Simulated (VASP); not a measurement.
Set up this calculation in VASP 6.6.1, as the native input.

* Task: single point
* Functional: PBE
* Potentials or basis: VASP PAW PBE potentials, release 64 (Li_sv, Nb_sv, O)
* Cutoff: 520 eV
* k mesh: 6 × 6 × 6
* Occupations: gaussian, width 0.05 eV
* Spin: no spin polarisation
* Dipole correction: no
* Further INCAR settings: ALGO = Normal; EDIFF = 1e-07; NBANDS = 45

The structure of LiNbO3 lies in POSCAR:

```
LiNbO3
1.0
    2.5948427099      1.4981331371      4.6721811297
   -2.5948427099      1.4981331371      4.6721811297
    0.0000000000     -2.9962662741      4.6721811297
Li Nb O
2 2 6
Direct
    0.2670963106      0.1799675043      0.3605655585
    0.7816289705      0.7816289705      0.7816289705
    0.0004207091      0.0004207091      0.0004207091
    0.5004207091      0.5004207091      0.5004207091
    0.1105883052      0.3579662670      0.7210657481
    0.7210657481      0.1105883052      0.3579662670
    0.3579662670      0.7210657481      0.1105883052
    0.2210657481      0.8579662670      0.6105883052
    0.8579662670      0.6105883052      0.2210657481
    0.6105883052      0.2210657481      0.8579662670
```

This cell differs from its parent crystal: atom 1 (Li) moved +0.500 Å towards its neighbour atom 8 (O) at 2.084 Å.

One way to write it, as run:

INCAR

```
PREC = Accurate
ENCUT = 520
EDIFF = 1E-7
ISMEAR = 0
SIGMA = 0.05
LREAL = F
LASPH = T
NELM = 100
ALGO = Normal
ISIF = 2
LWAVE = F
LCHARG = F
GGA = PE
NBANDS = 45
```

KPOINTS

```
regular mesh
0
Gamma
  6 6 6
```

Potentials or basis: VASP PAW PBE potentials, release 64 (Li_sv, Nb_sv, O).

Launch:

```sh
$ cat potpaw_PBE.64/Li_sv/POTCAR potpaw_PBE.64/Nb_sv/POTCAR potpaw_PBE.64/O/POTCAR > POTCAR
$ mpirun -np 1 vasp_std > vasp.out
```

Results of the run:

* Largest force: 3.931 eV/Å
* Band gap on the k mesh: 3.48 eV, indirect (least direct gap 3.51 eV)

Caveat: the cell differs from its parent crystal (atom 1 (Li) moved +0.500 Å towards its neighbour atom 8 (O) at 2.084 Å); forces of over 1 eV/Å act on the atoms, so gaps and moduli don't describe the material at rest.

It took 14 min on 1 thread of Intel(R) Xeon(R) Platinum 8259CL CPU @ 2.50GHz (Skylake/Cascade Lake) (shared host), peak memory 0.55 GiB.
